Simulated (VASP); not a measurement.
# Ca3HgI in VASP: further runs, part 2 of 2

VASP 6.6.1. Earlier steps stand in the parts before.

## (3) Single point, PBE

INCAR

```
PREC     = Accurate       # precision mode
ENCUT    = 500            # plane-wave cutoff, eV
EDIFF    = 1E-6           # SCF threshold, eV
ISMEAR   = -1             # smearing method
SIGMA    = 0.1            # smearing width, eV
LREAL    = False          # projectors in reciprocal space
LASPH    = True           # aspherical terms in the spheres
NELM     = 120            # most SCF steps
ALGO     = Normal         # electronic algorithm
ISIF     = 2              # what is computed and relaxed
LWAVE    = False          # write WAVECAR
LCHARG   = False          # write CHGCAR
GGA      = PE             # functional
NBANDS   = 60             # bands
GGA_COMPAT= False
```

KPOINTS

```
Automatic mesh
0
Gamma
  3 3 3
```

POSCAR

```
Ca3HgI
1.0
    3.4708280000      6.0116460000      0.0000000000
   -3.4708280000      6.0116460000      0.0000000000
    0.0000000000      0.0000000000      6.5530550000
I Ca Hg
2 6 2
Direct
    0.3333000000      0.3334000000      0.2500000000
    0.6666000000      0.6667000000      0.7500000000
    0.3300000000      0.6700000000      0.0000000000
    0.3300000000      0.0000000000      0.5000000000
    0.0000000000      0.3300000000      0.0000000000
    0.6700000000      0.3300000000      0.5000000000
    0.6700000000      0.0000000000      0.0000000000
    0.0000000000      0.6700000000      0.5000000000
    0.0000000000      0.0000000000      0.2500000000
    0.0000000000      0.0000000000      0.7500000000
```

Potentials or basis: VASP PAW PBE potentials, release 64 (I, Ca_sv, Hg).

The run is started by

```bash
cat potpaw_PBE.64/I/POTCAR potpaw_PBE.64/Ca_sv/POTCAR potpaw_PBE.64/Hg/POTCAR > POTCAR
mpirun -np 1 vasp_std > vasp.out
```

OUTCAR:

```text
PREC = Accurate
   ENCUT = 500
   EDIFF = 1E-6
   ISMEAR = -1
   LREAL = False
   LASPH = True
   NELM = 120
   ISIF = 2
   GGA = PE

 ion  position               nearest neighbor table
   1  0.333  0.333  0.250-   3 2.84   8 2.84   5 2.84   6 2.84   4 2.84   7 2.84
   2  0.667  0.667  0.750-   3 2.84   4 2.84   7 2.84   6 2.84   8 2.84   5 2.84
   3  0.330  0.670  0.000-   9 2.82  10 2.82   1 2.84   2 2.84
   4  0.330  0.000  0.500-   9 2.82  10 2.82   2 2.84   1 2.84
   5  0.000  0.330  0.000-   9 2.82  10 2.82   1 2.84   2 2.84
   6  0.670  0.330  0.500-   9 2.82  10 2.82   1 2.84   2 2.84
   7  0.670  0.000  0.000-   9 2.82  10 2.82   2 2.84   1 2.84
   8  0.000  0.670  0.500-   9 2.82  10 2.82   1 2.84   2 2.84
   9  0.000  0.000  0.250-   4 2.82   5 2.82   7 2.82   8 2.82   3 2.82   6 2.82  10 3.28  10 3.28

  10  0.000  0.000  0.750-   4 2.82   5 2.82   7 2.82   8 2.82   3 2.82   6 2.82   9 3.28   9 3.28

  LATTYP: Found a hexagonal cell.
 ALAT       =     6.9416521546
 C/A-ratio  =     0.9440195006

  Lattice vectors:

 A1 = (   3.4708280000,  -6.0116460000,   0.0000000000)
 A2 = (   3.4708280000,   6.0116460000,   0.0000000000)
 A3 = (   0.0000000000,   0.0000000000,   6.5530550000)

Analysis of symmetry for initial positions (statically):
=====================================================================
 Subroutine PRICEL returns:
 Original cell was already a primitive cell.

 Routine SETGRP: Setting up the symmetry group for a
 hexagonal supercell.

 Subroutine GETGRP returns: Found  2 space group operations
 (whereof  2 operations were pure point group operations)
 out of a pool of 24 trial point group operations.

The static configuration has the point symmetry C_2 .

Analysis of symmetry for dynamics (positions and initial velocities):
=====================================================================
 Subroutine PRICEL returns:
 Original cell was already a primitive cell.

 Routine SETGRP: Setting up the symmetry group for a
 hexagonal supercell.

 Subroutine GETGRP returns: Found  2 space group operations
 (whereof  2 operations were pure point group operations)
 out of a pool of 24 trial point group operations.

The dynamic configuration has the point symmetry C_2 .

 Subroutine INISYM returns: Found  2 space group operations
 (whereof  2 operations are pure point group operations),
 and found     1 'primitive' translations

----------------------------------------------------------------------------------------

                                     Primitive cell

  volume of cell :     273.4641

  direct lattice vectors                    reciprocal lattice vectors
     3.470828000  6.011646000  0.000000000     0.144057844  0.083171897  0.000000000
    -3.470828000  6.011646000  0.000000000    -0.144057844  0.083171897  0.000000000
     0.000000000  0.000000000  6.553055000     0.000000000  0.000000000  0.152600581

  length of vectors
     6.941652155  6.941652155  6.553055000     0.166343701  0.166343701  0.152600581

  position of ions in fractional coordinates (direct lattice)
     0.333300000  0.333400000  0.250000000
     0.666600000  0.666700000  0.750000000
     0.330000000  0.670000000  0.000000000
     0.330000000  0.000000000  0.500000000
[... 57 lines left out ...]
 -0.333333  0.333333  0.333333      4.000000
   k-points           NKPTS =     10   k-points in BZ     NKDIM =     10   number of bands    NBANDS=     60
   number of dos      NEDOS =    301   number of ions     NIONS =     10
   total plane-waves  NPLWV = 139968
   dimension x,y,z NGX =    54 NGY =   54 NGZ =   48
   dimension x,y,z NGXF=   108 NGYF=  108 NGZF=   96
   ions per type =               2   6   2
   NGX,Y,Z   is equivalent  to a cutoff of  12.93, 12.93, 12.18 a.u.
   NGXF,Y,Z  is equivalent  to a cutoff of  25.86, 25.86, 24.35 a.u.
 SYSTEM =  unknown system
   PREC   = accura    normal or accurate (medium, high low for compatibility)
   ISTART =      0    job   : 0-new  1-cont  2-samecut
   ICHARG =      2    charge: 1-file 2-atom 10-const
   ISPIN  =      1    spin polarized calculation?
   LNONCOLLINEAR =      F non collinear calculations
   LSORBIT =      F    spin-orbit coupling
   LASPH  =      T    aspherical Exc in radial PAW
   ENCUT  =  500.0 eV  36.75 Ry    6.06 a.u.  12.66 12.66 11.95*2*pi/ulx,y,z
   NELM   =    120;   NELMIN=  2; NELMDL= -5     # of ELM steps
   EDIFF  = 0.1E-05   stopping-criterion for ELM
   LREAL  =      F    real-space projection
   EDIFFG = 0.1E-04   stopping-criterion for IOM
   NSW    =      0    number of steps for IOM
   IBRION =     -1    ionic relax: 0-MD 1-quasi-New 2-CG
   NFREE  =      0    steps in history (QN), initial steepest desc. (CG)
   ISIF   =      2    stress and relaxation
   ISYM   =      2    0-nonsym 1-usesym 2-fastsym
   POTIM  = 0.5000    time-step for ionic-motion
   TEBEG  =    0.0;   TEEND  =   0.0 temperature during run
   PSTRESS=    0.0 pullay stress
   NELECT =      98.0000    total number of electrons
   NUPDOWN=      -1.0000    fix difference up-down
   EMIN   =  10.00;   EMAX   =-10.00  energy-range for DOS
   EFERMI =   0.00;   METHOD = LEGACY
   ISMEAR =    -1;   SIGMA  =   0.10  broadening in eV -4-tet -1-fermi 0-gaus
   EFERMI_NEDOS =   21; number of points for ismear=-14 and -15
   IALGO  =     38    algorithm
   IMIX   =      4    mixing-type and parameters
     AMIX     =   0.40;   BMIX     =  1.00
     AMIX_MAG =   1.60;   BMIX_MAG =  1.00
  volume/ion in A,a.u.               =      27.35       184.54
  Fermi-wavevector in a.u.,A,eV,Ry     =   1.162831  2.197433 18.397484  1.352177
  Thomas-Fermi vector in A             =   2.299388
   LORBIT       =      0    0 simple, 1 ext, 2 COOP (PROOUT), +10 PAW based schemes
   GGA     = PE    functional components
   LHFCALC =     F    Hartree Fock is set to
   AEXX    =    0.0000 exact exchange contribution
   IVDW    =     0    specifies the selected vdW correction
   LEPSILON=     F    determine dielectric tensor
   LRPA    =     F    only Hartree local field effects (RPA)
 non-spin polarized calculation
  energy-cutoff  :      500.00
  volume of cell :      273.46
 maximum number of plane-waves:      6958
 NGX is ok and might be reduce to    50

 number of electron      98.0000004 magnetization

 Free energy of the ion-electron system (eV)
  ---------------------------------------------------
  ext. energy  EPLUGINS =         0.00000000
  ---------------------------------------------------
  free energy    TOTEN  =       -16.18620997 eV

  energy without entropy =      -15.93613436  energy(sigma->0) =      -16.06117217

 E-fermi :   4.9786     XC(G=0):  -9.4285

 val. band max:        4.9593064318   @ k =  -0.3333  -0.3333   0.3333
 cond. band min:       5.0828223811   @ k =   0.3333   0.3333   0.0000
 fundamental gap:      0.1235159493
 Fermi energy:         4.9786140949

 k-point     1 :       0.0000    0.0000    0.0000
  band No.  band energies     occupation
      1     -36.3376      2.00000
      2     -36.3235      2.00000
      3     -36.3211      2.00000
      4     -36.3209      2.00000
      5     -36.3201      2.00000
      6     -36.3200      2.00000
[... 619 lines left out ...]
     59       7.4514      0.00000
     60       7.5927      0.00000

------------------------ aborting loop because EDIFF is reached ----------------------------------------

  FORCE on cell =-STRESS in cart. coord.  units (eV):
  Direction    XX          YY          ZZ          XY          YZ          ZX
  --------------------------------------------------------------------------------------
  -------------------------------------------------------------------------------------
  Total       25.6907339     25.6895828     28.0387380      0.0000000      0.0004380      0.0000000
  in kB      150.5174295    150.5106857    164.2739667      0.0000000      0.0025660      0.0000000
  external PRESSURE =     155.1006940 kB  Pullay stress =       0.0000000 kB

 VOLUME and BASIS-vectors are now :
 -----------------------------------------------------------------------------
  energy-cutoff  :      500.00
  volume of cell :      273.46
      direct lattice vectors                 reciprocal lattice vectors
     3.470828000  6.011646000  0.000000000     0.144057844  0.083171897  0.000000000
    -3.470828000  6.011646000  0.000000000    -0.144057844  0.083171897  0.000000000
     0.000000000  0.000000000  6.553055000     0.000000000  0.000000000  0.152600581

 POSITION                                       TOTAL-FORCE (eV/Angst)
 -----------------------------------------------------------------------------------
     -0.00035      4.00796      1.63826         0.003266     -0.001890     -0.000002
     -0.00035      8.01533      4.91479         0.003266      0.001890      0.000002
     -1.18008      6.01165      0.00000         0.673739      0.000000      0.000000
      1.14537      1.98384      3.27653         0.335667      0.585490     -0.001766
     -1.14537      1.98384      0.00000        -0.338428      0.584299     -0.000929
      1.18008      6.01165      3.27653        -0.674423      0.000000      0.000000
      2.32545      4.02780      0.00000        -0.338428     -0.584299      0.000929
     -2.32545      4.02780      3.27653         0.335667     -0.585490      0.001766
      0.00000      0.00000      1.63826        -0.000163      0.000084     -0.000002
      0.00000      0.00000      4.91479        -0.000163     -0.000084      0.000002
 -----------------------------------------------------------------------------------
    total drift:                                0.000000      0.000000     -0.000000

  FREE ENERGIE OF THE ION-ELECTRON SYSTEM (eV)
  ---------------------------------------------------
  free  energy   TOTEN  =       -16.1862099717 eV

  energy  without entropy=      -15.9361343617  energy(sigma->0) =      -16.06117217
```

Run time: 3.5 min. Hardware: 1 thread of Intel Xeon 8481C, shared host; peak memory 0.45 GiB.

What came out:

```
Free energy            : -16.1862 eV
Pressure               : 15.5 GPa
Largest force          : 0.675 eV/Å
Band gap on the k mesh : zero (bands 49 and 50 overlap by 0.07 eV)
```

Forces in eV/Å, atoms in the order of the input:
```
I    0.003 -0.002  0.000
I    0.003  0.002  0.000
Ca   0.674  0.000  0.000
Ca   0.336  0.585 -0.002
Ca  -0.338  0.584 -0.001
Ca  -0.674  0.000  0.000
Ca  -0.338 -0.584  0.001
Ca   0.336 -0.585  0.002
Hg   0.000  0.000  0.000
Hg   0.000  0.000  0.000
```

Levels at points of the mesh, in eV from the Fermi level:
```csv
k point,band 45,band 46,band 47,band 48,band 49,band 50,band 51,band 52,band 53,band 54
"(0.00, 0.00, 0.00)",-1.54,-1.27,-1.27,-0.98,-0.40,-0.09,-0.09,1.42,1.42,1.65
```

Caveat: the cell stands under pressure; spin-orbit coupling is left out, which moves the levels of the heavy elements.

The gap in the log of VASP goes by the Fermi energy; the results here count the filled bands.